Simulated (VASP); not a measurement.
# GaN (Imm2) in VASP: further runs

The runs below take GaN through single point, with PBE.

Program: VASP 6.6.1. These are calculated values, not measurements. Logs are shortened: lines on timing, memory, paths and dates and some standing lists are left out, and cuts for length are marked.

## 1. The cell of the first run

The structure is orthorhombic, space group Imm2 (No. 44). The conventional cell has a = 2.948 Å, b = 3.426 Å, c = 4.507 Å, α = 90.00°, β = 90.00°, γ = 90.00°. Ga (site symmetry mm2) has 4 N at 1.86 to 2.05 Å within 2.5 Å. Within 2.5 Å of N (site symmetry mm2) lie 4 Ga at 1.86 to 2.05 Å.

## 2. Single point, PBE (strain -0.1500 x Voigt [0, 0, 0, 0, 0, 1])

Input file INCAR:

```
PREC     = Accurate       # precision mode
ENCUT    = 520            # plane-wave cutoff, eV
EDIFF    = 1E-6           # SCF threshold, eV
ISMEAR   = 0              # smearing method
SIGMA    = 0.05           # smearing width, eV
LREAL    = F              # projectors in reciprocal space
LASPH    = T              # aspherical terms in the spheres
NELM     = 80             # most SCF steps
ALGO     = Normal         # electronic algorithm
ISIF     = 2              # what is computed and relaxed
LWAVE    = F              # write WAVECAR
LCHARG   = F              # write CHGCAR
GGA      = PE             # functional
NBANDS   = 16             # bands
```

Input file KPOINTS:

```
Automatic mesh
0
Gamma
  10 10 10
```

Input file POSCAR:

```
GaN
1.0
   -0.1690125456      2.2535006075      2.2535006075
    2.2535006075     -0.1690125456      2.2535006075
    2.0844880619      2.0844880619      0.0000000000
Ga N
1 1
Direct
    0.0000000000      0.0000000000      0.0000000000
    0.7500000000      0.7500000000      0.7500000000
```

Potentials or basis: VASP PAW PBE potentials, release 64 (Ga_d, N).

On the command line:

```sh
$ cat potpaw_PBE.64/Ga_d/POTCAR potpaw_PBE.64/N/POTCAR > POTCAR
$ mpirun -np 1 vasp_std > vasp.out
```

OUTCAR:

```text
PREC = Accurate
   ENCUT = 520
   EDIFF = 1E-6
   ISMEAR = 0
   LREAL = F
   LASPH = T
   NELM = 80
   ISIF = 2
   GGA = PE

 ion  position               nearest neighbor table
   1  0.000  0.000  0.000-   2 1.86   2 1.86   2 2.05   2 2.05
   2  0.750  0.750  0.750-   1 1.86   1 1.86   1 2.05   1 2.05

  LATTYP: Found a body centered orthorhombic cell.
 ALAT       =     2.9479112877
 B/A-ratio  =     1.1621621622
 C/A-ratio  =     1.5288795269

  Lattice vectors:

 A1 = (   0.1690125456,  -2.2535006075,  -2.2535006075)
 A2 = (  -0.1690125456,   2.2535006075,  -2.2535006075)
 A3 = (   2.2535006075,  -0.1690125456,   2.2535006075)

Analysis of symmetry for initial positions (statically):
=====================================================================
 Subroutine PRICEL returns:
 Original cell was already a primitive cell.

 Routine SETGRP: Setting up the symmetry group for a
 body centered orthorhombic supercell.

 Subroutine GETGRP returns: Found  4 space group operations
 (whereof  4 operations were pure point group operations)
 out of a pool of  8 trial point group operations.

The static configuration has the point symmetry C_2v.

Analysis of symmetry for dynamics (positions and initial velocities):
=====================================================================
 Subroutine PRICEL returns:
 Original cell was already a primitive cell.

 Routine SETGRP: Setting up the symmetry group for a
 body centered orthorhombic supercell.

 Subroutine GETGRP returns: Found  4 space group operations
 (whereof  4 operations were pure point group operations)
 out of a pool of  8 trial point group operations.

The dynamic configuration has the point symmetry C_2v.

 Subroutine INISYM returns: Found  4 space group operations
 (whereof  4 operations are pure point group operations),
 and found     1 'primitive' translations

----------------------------------------------------------------------------------------

                                     Primitive cell

  volume of cell :      22.7590

  direct lattice vectors                    reciprocal lattice vectors
    -0.169012546  2.253500607  2.253500607    -0.206397228  0.206397228  0.221877020
     2.253500607 -0.169012546  2.253500607     0.206397228 -0.206397228  0.221877020
     2.084488062  2.084488062  0.000000000     0.239867049  0.239867049 -0.221877020

  length of vectors
     3.191409597  3.191409597  2.947911288     0.366645665  0.366645665  0.405341602

  position of ions in fractional coordinates (direct lattice)
     0.000000000  0.000000000  0.000000000
     0.750000000  0.750000000  0.750000000

  ion indices of the primitive-cell ions
   primitive index   ion index
                 1           1
                 2           2

----------------------------------------------------------------------------------------

 KPOINTS: Automatic mesh

Automatic generation of k-mesh.
 Grid dimensions read from file:
 generate k-points for:   10   10   10

 Generating k-lattice:

  Cartesian coordinates                     Fractional coordinates (reciprocal lattice)
    -0.020639723  0.020639723  0.022187702     0.100000000  0.000000000  0.000000000
     0.020639723 -0.020639723  0.022187702     0.000000000  0.100000000  0.000000000
     0.023986705  0.023986705 -0.022187702    -0.000000000 -0.000000000  0.100000000

  Length of vectors
     0.036664567  0.036664567  0.040534160

  Shift w.r.t. Gamma in fractional coordinates (k-lattice)
     0.000000000  0.000000000  0.000000000

 Subroutine IBZKPT returns following result:
 ===========================================

 Found    171 irreducible k-points:

 Following reciprocal coordinates:
            Coordinates               Weight
  0.000000  0.000000  0.000000      1.000000
  0.100000  0.000000  0.000000      4.000000
  0.200000  0.000000  0.000000      4.000000
  0.300000  0.000000  0.000000      4.000000
  0.400000  0.000000  0.000000      4.000000
  0.500000  0.000000  0.000000      2.000000
[... 16 lines left out ...]
  0.300000  0.300000  0.000000      2.000000
  0.400000  0.300000  0.000000      4.000000
 [... further k-points ...]
   k-points           NKPTS =    171   k-points in BZ     NKDIM =    171   number of bands    NBANDS=     16
   number of dos      NEDOS =    301   number of ions     NIONS =      2
   total plane-waves  NPLWV =  13824
   dimension x,y,z NGX =    24 NGY =   24 NGZ =   24
   dimension x,y,z NGXF=    48 NGYF=   48 NGZF=   48
   ions per type =               1   1
   NGX,Y,Z   is equivalent  to a cutoff of  12.50, 12.50, 13.53 a.u.
   NGXF,Y,Z  is equivalent  to a cutoff of  25.00, 25.00, 27.07 a.u.
 SYSTEM =  unknown system
   PREC   = accura    normal or accurate (medium, high low for compatibility)
   ISTART =      0    job   : 0-new  1-cont  2-samecut
   ICHARG =      2    charge: 1-file 2-atom 10-const
   ISPIN  =      1    spin polarized calculation?
   LNONCOLLINEAR =      F non collinear calculations
   LSORBIT =      F    spin-orbit coupling
   LASPH  =      T    aspherical Exc in radial PAW
   ENCUT  =  520.0 eV  38.22 Ry    6.18 a.u.   5.93  5.93  5.48*2*pi/ulx,y,z
   NELM   =     80;   NELMIN=  2; NELMDL= -5     # of ELM steps
   EDIFF  = 0.1E-05   stopping-criterion for ELM
   LREAL  =      F    real-space projection
   EDIFFG = 0.1E-04   stopping-criterion for IOM
   NSW    =      0    number of steps for IOM
   IBRION =     -1    ionic relax: 0-MD 1-quasi-New 2-CG
   NFREE  =      0    steps in history (QN), initial steepest desc. (CG)
   ISIF   =      2    stress and relaxation
   ISYM   =      2    0-nonsym 1-usesym 2-fastsym
   POTIM  = 0.5000    time-step for ionic-motion
   TEBEG  =    0.0;   TEEND  =   0.0 temperature during run
   PSTRESS=    0.0 pullay stress
   NELECT =      18.0000    total number of electrons
   NUPDOWN=      -1.0000    fix difference up-down
   EMIN   =  10.00;   EMAX   =-10.00  energy-range for DOS
   EFERMI =   0.00;   METHOD = LEGACY
   ISMEAR =     0;   SIGMA  =   0.05  broadening in eV -4-tet -1-fermi 0-gaus
   EFERMI_NEDOS =   21; number of points for ismear=-14 and -15
   IALGO  =     38    algorithm
   IMIX   =      4    mixing-type and parameters
     AMIX     =   0.40;   BMIX     =  1.00
     AMIX_MAG =   1.60;   BMIX_MAG =  1.00
  volume/ion in A,a.u.               =      11.38        76.79
  Fermi-wavevector in a.u.,A,eV,Ry     =   1.513961  2.860971 31.185599  2.292077
  Thomas-Fermi vector in A             =   2.623682
   LORBIT       =      0    0 simple, 1 ext, 2 COOP (PROOUT), +10 PAW based schemes
   GGA     = PE    functional components
   LHFCALC =     F    Hartree Fock is set to
   AEXX    =    0.0000 exact exchange contribution
   IVDW    =     0    specifies the selected vdW correction
   LEPSILON=     F    determine dielectric tensor
   LRPA    =     F    only Hartree local field effects (RPA)
 non-spin polarized calculation
 Gauss-broadening in eV      SIGMA  =   0.05
  energy-cutoff  :      520.00
  volume of cell :       22.76
 maximum number of plane-waves:       632
   NGX = 11   NGY = 11   NGZ = 11

 number of electron      18.0000012 magnetization

 Free energy of the ion-electron system (eV)
  ---------------------------------------------------
  ext. energy  EPLUGINS =         0.00000000
  ---------------------------------------------------
  free energy    TOTEN  =       -11.82419628 eV

  energy without entropy =      -11.82419628  energy(sigma->0) =      -11.82419628

 E-fermi :   5.9148     XC(G=0): -11.6917

 val. band max:        5.7100049352   @ k =   0.0000   0.0000   0.0000
 cond. band min:       6.7219503426   @ k =   0.0000   0.0000   0.0000
 fundamental gap:      1.0119454074
 Fermi energy:         5.9147665024

 k-point     1 :       0.0000    0.0000    0.0000
  band No.  band energies     occupation
      1     -10.7479      2.00000
      2      -8.1511      2.00000
      3      -8.1369      2.00000
      4      -8.1363      2.00000
      5      -7.8139      2.00000
      6      -7.8062      2.00000
[... 8 lines left out ...]
     15      23.4965      0.00000
     16      24.9590      0.00000

 k-point     2 :       0.1000    0.0000    0.0000
  band No.  band energies     occupation
      1     -10.6551      2.00000
      2      -8.1407      2.00000
      3      -8.1391      2.00000
      4      -8.0853      2.00000
      5      -7.8135      2.00000
      6      -7.8049      2.00000
[... 8 lines left out ...]
     15      23.2362      0.00000
     16      24.2991      0.00000

 k-point     3 :       0.2000    0.0000    0.0000
  band No.  band energies     occupation
      1     -10.4178      2.00000
      2      -8.1223      2.00000
      3      -8.1158      2.00000
      4      -7.9381      2.00000
      5      -7.8010      2.00000
      6      -7.7988      2.00000
[... 8 lines left out ...]
     15      22.4851      0.00000
     16      23.8501      0.00000

 k-point     4 :       0.3000    0.0000    0.0000
  band No.  band energies     occupation
      1     -10.1500      2.00000
      2      -8.1054      2.00000
      3      -8.0903      2.00000
      4      -7.8270      2.00000
      5      -7.7852      2.00000
      6      -7.5654      2.00000
[... 8 lines left out ...]
     15      21.9568      0.00000
     16      24.4893      0.00000

 k-point     5 :       0.4000    0.0000    0.0000
  band No.  band energies     occupation
      1      -9.9686      2.00000
      2      -8.0969      2.00000
      3      -8.0747      2.00000
      4      -7.8096      2.00000
      5      -7.7686      2.00000
      6      -7.0870      2.00000
[... 8 lines left out ...]
     15      22.6846      0.00000
     16      25.8532      0.00000

 k-point     6 :       0.5000    0.0000    0.0000
  band No.  band energies     occupation
      1      -9.9097      2.00000
      2      -8.0949      2.00000
      3      -8.0699      2.00000
      4      -7.8032      2.00000
      5      -7.7609      2.00000
      6      -6.8133      2.00000
[... 8 lines left out ...]
     15      23.4210      0.00000
     16      26.0027      0.00000

 k-point     7 :       0.1000    0.1000    0.0000
  band No.  band energies     occupation
      1     -10.6065      2.00000
      2      -8.1308      2.00000
      3      -8.1057      2.00000
      4      -8.0998      2.00000
      5      -7.8224      2.00000
      6      -7.7992      2.00000
[... 8 lines left out ...]
     15      24.1011      0.00000
     16      24.8887      0.00000

 k-point     8 :       0.2000    0.1000    0.0000
  band No.  band energies     occupation
      1     -10.4055      2.00000
      2      -8.1050      2.00000
      3      -8.0955      2.00000
      4      -7.9853      2.00000
      5      -7.8132      2.00000
      6      -7.7907      2.00000
[... 8 lines left out ...]
     15      23.7945      0.00000
     16      25.4049      0.00000

 k-point     9 :       0.3000    0.1000    0.0000
  band No.  band energies     occupation
      1     -10.1500      2.00000
      2      -8.0836      2.00000
      3      -8.0774      2.00000
      4      -7.8720      2.00000
      5      -7.7776      2.00000
      6      -7.6195      2.00000
[... 8 lines left out ...]
     15      23.1727      0.00000
     16      25.6533      0.00000
[... 172 lines left out ...]
 k-point    19 :       0.5000    0.2000    0.0000
  band No.  band energies     occupation
      1      -9.8114      2.00000
      2      -8.0491      2.00000
      3      -8.0133      2.00000
      4      -7.8635      2.00000
      5      -7.7567      2.00000
      6      -6.6570      2.00000
[... 8 lines left out ...]
     15      25.4106      0.00000
     16      27.4617      0.00000

 k-point    20 :      -0.4000    0.2000    0.0000
  band No.  band energies     occupation
      1      -9.8203      2.00000
      2      -8.0598      2.00000
      3      -8.0194      2.00000
      4      -7.8506      2.00000
      5      -7.7707      2.00000
      6      -6.6303      2.00000
[... 8 lines left out ...]
     15      25.4665      0.00000
     16      25.6701      0.00000

 k-point    21 :      -0.3000    0.2000    0.0000
  band No.  band energies     occupation
      1      -9.9141      2.00000
      2      -8.0722      2.00000
      3      -8.0395      2.00000
      4      -7.8519      2.00000
      5      -7.7909      2.00000
      6      -7.0237      2.00000
[... 8 lines left out ...]
     15      23.8616      0.00000
     16      25.4600      0.00000

 k-point    22 :      -0.2000    0.2000    0.0000
  band No.  band energies     occupation
      1     -10.0891      2.00000
      2      -8.0920      2.00000
      3      -8.0715      2.00000
      4      -7.8618      2.00000
      5      -7.8034      2.00000
      6      -7.4487      2.00000
[... 8 lines left out ...]
     15      22.8792      0.00000
     16      25.5406      0.00000

 k-point    23 :       0.3000    0.3000    0.0000
  band No.  band energies     occupation
      1      -9.9093      2.00000
      2      -8.0048      2.00000
      3      -8.0033      2.00000
      4      -7.9093      2.00000
      5      -7.7586      2.00000
      6      -7.3355      2.00000
[... 8 lines left out ...]
     15      27.8439      0.00000
     16      28.1330      0.00000

 k-point    24 :       0.4000    0.3000    0.0000
  band No.  band energies     occupation
      1      -9.7945      2.00000
      2      -8.0259      2.00000
      3      -7.9750      2.00000
      4      -7.8670      2.00000
      5      -7.7492      2.00000
      6      -6.9213      2.00000
[... 8 lines left out ...]
     15      27.7487      0.00000
     16      28.5300      0.00000

 [... further k-points ...]
[... 5 lines left out ...]
  --------------------------------------------------------------------------------------
  -------------------------------------------------------------------------------------
  Total        1.6673981      1.6673981      1.3088357      4.1957785      0.0000000     -0.0000000
  in kB      117.3806866    117.3806866     92.1387844    295.3723976      0.0000000     -0.0000000
  external PRESSURE =     108.9667192 kB  Pullay stress =       0.0000000 kB

 VOLUME and BASIS-vectors are now :
 -----------------------------------------------------------------------------
  energy-cutoff  :      520.00
  volume of cell :       22.76
      direct lattice vectors                 reciprocal lattice vectors
    -0.169012546  2.253500607  2.253500607    -0.206397228  0.206397228  0.221877020
     2.253500607 -0.169012546  2.253500607     0.206397228 -0.206397228  0.221877020
     2.084488062  2.084488062  0.000000000     0.239867049  0.239867049 -0.221877020

 POSITION                                       TOTAL-FORCE (eV/Angst)
 -----------------------------------------------------------------------------------
      0.00000      0.00000      0.00000        -0.000000     -0.000000      1.384224
      3.12673      3.12673      3.38025         0.000000      0.000000     -1.384224
 -----------------------------------------------------------------------------------
    total drift:                               -0.000002     -0.000002      0.000164

  FREE ENERGIE OF THE ION-ELECTRON SYSTEM (eV)
  ---------------------------------------------------
  free  energy   TOTEN  =       -11.8241962754 eV

  energy  without entropy=      -11.8241962754  energy(sigma->0) =      -11.82419628
```

It took 36 s on 1 thread of Intel Xeon 6975P-C, shared host; peak memory 0.18 GiB.

Results:

```
Free energy            : -11.8242 eV
Pressure               : 10.9 GPa
Largest force          : 1.384 eV/Å
Band gap on the k mesh : 1.01 eV, direct
```

Forces in eV/Å, atoms in the order of the input:
```
Ga   0.000  0.000  1.384
N    0.000  0.000 -1.384
```

Caveat: the cell differs from its parent crystal (strain -0.1500 x Voigt [0, 0, 0, 0, 0, 1]); forces of over 1 eV/Å act on the atoms, so gaps and moduli don't describe the material at rest.

## 3. Single point, PBE (strain +0.1125 x Voigt [0, 0, 0, 0, 0, 1])

Input file INCAR:

```
PREC = Accurate ; ENCUT = 520
EDIFF = 1E-6 ; ISMEAR = 0
SIGMA = 0.05 ; LREAL = False
LASPH = True ; NELM = 60
ALGO = Normal ; ISIF = 2
LWAVE = False ; LCHARG = True
GGA = PE ; LELF = True
LVHAR = True ; NBANDS = 16
```

Input file KPOINTS:

```
regular mesh
0
Gamma
  10 10 10
```

Input file POSCAR:

```
GaN
1.0
    0.1267594092      2.2535006075      2.2535006075
    2.2535006075      0.1267594092      2.2535006075
    2.3802600167      2.3802600167      0.0000000000
Ga N
1 1
Direct
    0.0000000000      0.0000000000      0.0000000000
    0.7500000000      0.7500000000      0.7500000000
```

Potentials or basis: VASP PAW PBE potentials, release 64 (Ga_d, N).

On the command line:

```sh
$ cat potpaw_PBE.64/Ga_d/POTCAR potpaw_PBE.64/N/POTCAR > POTCAR
$ mpirun -np 1 vasp_std > vasp.out
```

Run time: 47 s. Hardware: 1 thread of Intel Xeon 6975P-C, shared host; peak memory 0.19 GiB.

Results (log left out):

```yaml
Free_energy: -11.9654 eV
Pressure: 8.3 GPa
Largest_force: 1.001 eV/Å
Band_gap_on_the_k_mesh: 1.27 eV, direct
```

Forces in eV/Å, atoms in the order of the input:
```
Ga   0.000  0.000 -1.001
N    0.000  0.000  1.001
```

Stress tensor (GPa, compression positive):
```
  8.82 -21.89   0.00
-21.89   8.82   0.00
  0.00   0.00   7.38
```

Levels at points of the mesh, in eV from the valence-band top:
```csv
k point,band 7,band 8,band 9,band 10,band 11,band 12
"(0.00, 0.00, 0.00)",-0.45,-0.33,0.00,1.27,8.76,10.39
"(0.50, 0.00, 0.00)",-7.22,-1.48,-1.44,3.92,8.53,9.17
"(0.50, 0.50, 0.00)",-6.40,-3.61,-2.23,2.71,7.02,11.45
"(0.00, 0.00, 0.50)",-7.39,-1.05,-0.87,4.74,8.10,10.35
"(0.50, 0.00, 0.50)",-6.38,-2.96,-2.92,3.11,6.41,11.06
```

Caveat: the cell differs from its parent crystal (strain +0.1125 x Voigt [0, 0, 0, 0, 0, 1]); forces of over 1 eV/Å act on the atoms, so gaps and moduli don't describe the material at rest.

(Part 1 of 2 ends here.)
